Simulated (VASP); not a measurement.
C: single point with PBE+D3(BJ)

C:

```xyz
2
Lattice="2.4235 0.0000 0.0000 -1.2118 2.0988 0.0000 0.0000 0.0000 3.5123" Properties=species:S:1:pos:R:3 pbc="T T T"
C     0.0000    1.4189    0.0000
C     1.2118    0.6799    0.0000
```

This cell differs from its parent crystal: atoms displaced along a vibrational mode, the cell strained.

```yaml
Program: VASP 6.6.1
Task: single point
Functional: PBE
Dispersion: D3(BJ)
Potentials_or_basis: VASP PAW PBE potentials, release 64 (C)
Cutoff: 520 eV
k_mesh: 21 × 21 × 12
Occupations: gaussian, width 0.15 eV
Spin: no spin polarisation
```

```yaml
Pressure: 16.6 GPa
Largest_force: 2.528 eV/Å
Band_gap_on_the_k_mesh: zero (bands 4 and 5 overlap by 0.43 eV)
Dispersion_energy_per_atom: -0.147 eV
```

Forces in eV/Å, atoms in the order of the input:
```
C    0.000 -2.528  0.000
C    0.000  2.528  0.000
```

Stress tensor (GPa, compression positive):
```
18.81  0.00  0.00
 0.00 30.74  0.00
 0.00  0.00  0.33
```

Levels at points of the mesh, in eV from the Fermi level:
```
           k point  band 1  band 2  band 3  band 4  band 5  band 6  band 7  band 8  band 9
(0.00, 0.00, 0.00)  -20.03   -7.16   -3.61   -2.38    3.75    7.85    9.43   12.24   13.58
(0.00, 0.00, 0.50)  -19.82   -8.68   -3.59   -2.36    7.91    9.35    9.50   11.96   13.88
```

It took 65 s on 1 thread of Intel(R) Xeon(R) Platinum 8559C (Emerald Rapids) (shared host), peak memory 0.24 GiB.

Caveat: the cell differs from its parent crystal (atoms displaced along a vibrational mode, the cell strained); the stress differs along the axes, from 0 to 31 GPa; forces of over 1 eV/Å act on the atoms, so gaps and moduli don't describe the material at rest.
